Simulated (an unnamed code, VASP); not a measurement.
InGaPdSe2: VASP beside the unnamed code

```
In Ga Pd Se
1.0
     5.44448    0.00000    0.00000
     0.00000    5.44448    0.00000
     0.00000    0.00000    4.89171
In Ga Pd Se
1 1 1 2
Direct
  0.00000 0.00000 0.00000
  0.50000 0.50000 0.50000
  0.50000 0.50000 0.00000
  0.50000 0.00000 0.00000
  0.00000 0.50000 0.00000
```

Alike in both runs: task relaxation of cell and atoms; functional PBE; k mesh 6 × 6 × 6; occupations gaussian, width 0.1 eV; no spin polarisation.

|  | VASP | unnamed code |
| --- | --- | --- |
| version | VASP 6.6.1 | unnamed code |
| potentials or method | VASP PAW PBE potentials, release 64 (In_d, Ga_d, Pd, Se) | scalar-relativistic, plane waves, PAW |
| plane-wave cutoff (eV) | 500 | 420 |
| valence electrons in the cell | 48 | 76 |

```tsv
	VASP	unnamed code	unnamed code less VASP
gap on the k mesh at the Fermi level, each at its own relaxed structure (eV)	none	none	-
relaxed volume (Å³/atom)	29.16	29.14	-0.026
relaxed length of the cell vector where the two differ most in proportion (Å)	4.898	4.894	-0.0039
```

A gap of «none» marks a metal or a gap that the smearing closes. VASP's potentials hold 48 valence electrons a cell and the unnamed code's 76, so a difference there can come from the potentials and not from the codes.

How long it took:

|  | VASP | unnamed code |
| --- | --- | --- |
| wall time | not given | 75 s |
| run on | 1 core | 1 thread |
| processor | virtual AMD Turin | Intel Xeon at 2.7 GHz |
| launch command | `mpirun -np 1 vasp_std > vasp.out` | `dft run input.yaml --threads 1 --pin off --max-ram 2560MiB --backend cpu --events-out ev --progress --plain --runs-dir out` |

Each run was timed once on a host shared with other jobs, which can slow it. The unnamed code's time covers its whole relaxation, of 4 steps. The unnamed code was a development build.
